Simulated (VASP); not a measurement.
Write the native input for VASP 6.6.1 that does the following.

| Item | Value |
| --- | --- |
| Task | single point |
| Functional | PBE |
| Potentials or basis | VASP PAW PBE potentials, release 64 (Ir) |
| Cutoff | 500 eV |
| k mesh | 18 × 18 × 18 |
| Occupations | gaussian, width 0.1 eV |
| Spin | no spin polarisation |
| Dipole correction | no |
| Further INCAR settings | ALGO = Normal; EDIFF = 1e-06; NBANDS = 10 |

The structure of Ir lies in POSCAR:

```
Ir
1.0
    0.0000000000      1.9221147240      1.9221147240
    1.9221147240      0.0000000000      1.9221147240
    1.9221147240      1.9221147240      0.0000000000
Ir
1
Direct
    0.0000000000      0.0000000000      0.0000000000
```

The input as run:

INCAR

```
SYSTEM = Ir
  PREC = Accurate
  ENCUT = 500
  EDIFF = 1E-6
  ISMEAR = 0
  SIGMA = 0.1
  LREAL = .FALSE.
  LASPH = .TRUE.
  NELM = 120
  ALGO = Normal
  ISIF = 2
  LWAVE = .FALSE.
  LCHARG = .FALSE.
  GGA = PE
  NBANDS = 10
  GGA_COMPAT = .FALSE.
```

KPOINTS

```
Automatic mesh
0
G
  18 18 18
  0 0 0
```

Potentials or basis: VASP PAW PBE potentials, release 64 (Ir).

Launch:

```sh
$ cat potpaw_PBE.64/Ir/POTCAR > POTCAR
$ mpirun -np 1 vasp_std > vasp.out
```

It gave:

```
Pressure               : 8.1 GPa
Band gap on the k mesh : zero (an odd number of electrons rules out a gap without spin polarisation)
```

Caveat: the cell stands under pressure; spin-orbit coupling is left out, which moves the levels of the heavy elements.

It took 12 s on 1 thread of Intel(R) Xeon(R) Processor (Emerald Rapids), on a shared host, peak memory 0.15 GiB.
